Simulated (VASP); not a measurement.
# Si7Ni5: single point with PBEsol

Crystal: Si7Ni5.

```xyz
12
Lattice="5.3494 0.0000 0.0000 0.0000 5.3494 0.0000 0.0000 0.0000 5.3494" Properties=species:S:1:pos:R:3 pbc="T T T"
Ni   -0.0383   -0.0383   -0.0383
Ni   -0.0383    2.7130    2.7130
Ni    2.7130   -0.0383    2.7130
Ni    2.7130    2.7130   -0.0383
Ni    1.3373    1.3373    1.3373
Si    4.0120    4.0120    4.0120
Si    1.3373    4.0120    4.0120
Si    4.0120    1.3373    1.3373
Si    4.0120    1.3373    4.0120
Si    1.3373    4.0120    1.3373
Si    4.0120    4.0120    1.3373
Si    1.3373    1.3373    4.0120
```

```json
{"Program": "VASP 6.6.1", "Task": "single point", "Functional": "PBEsol", "Potentials or basis": "VASP PAW PBE potentials, release 64 (Ni, Si)", "Cutoff": "520 eV", "k mesh": "8 × 8 × 8", "Occupations": "methfessel-paxton, width 0.1 eV", "Spin": "no spin polarisation", "Dipole correction": "no", "Further INCAR settings": "ALGO = Normal; EDIFF = 1e-06; NBANDS = 51"}
```

| Item | Value |
| --- | --- |
| Pressure | 0.1 GPa |
| Largest force | 0.017 eV/Å |
| Band gap on the k mesh | zero (bands 39 and 40 overlap by 0.78 eV) |

Forces on the atoms (eV/Å):
```
Ni   0.010  0.010  0.010
Ni   0.010 -0.010 -0.010
Ni  -0.010  0.010 -0.010
Ni  -0.010 -0.010  0.010
Ni   0.000  0.000  0.000
Si   0.000  0.000  0.000
Si   0.000  0.000  0.000
Si   0.000  0.000  0.000
Si   0.000  0.000  0.000
Si   0.000  0.000  0.000
Si   0.000  0.000  0.000
Si   0.000  0.000  0.000
```

Levels at points of the mesh, in eV from the Fermi level:
```csv
k point,band 36,band 37,band 38,band 39,band 40,band 41,band 42,band 43
"(0.00, 0.00, 0.00)",-1.20,-1.17,-1.17,0.23,0.23,0.49,1.97,1.97
"(0.50, 0.00, 0.00)",-0.81,-0.81,-0.55,-0.28,-0.28,-0.07,0.28,1.36
"(0.50, 0.50, 0.00)",-0.88,-0.88,-0.72,0.23,0.23,0.36,1.80,1.80
"(0.50, 0.50, 0.50)",-1.07,0.42,0.42,0.48,0.48,0.48,2.27,2.27
```

Wall time 4.4 min on 1 thread of AMD EPYC 7R13 Processor (Zen 3) (shared host), peak memory 0.33 GiB.

Caveat: the PAW data sets were made with another functional, which shifts forces and pressure a little. Spin polarisation is off, so any magnetic state and its effect on volume and gap are missing.
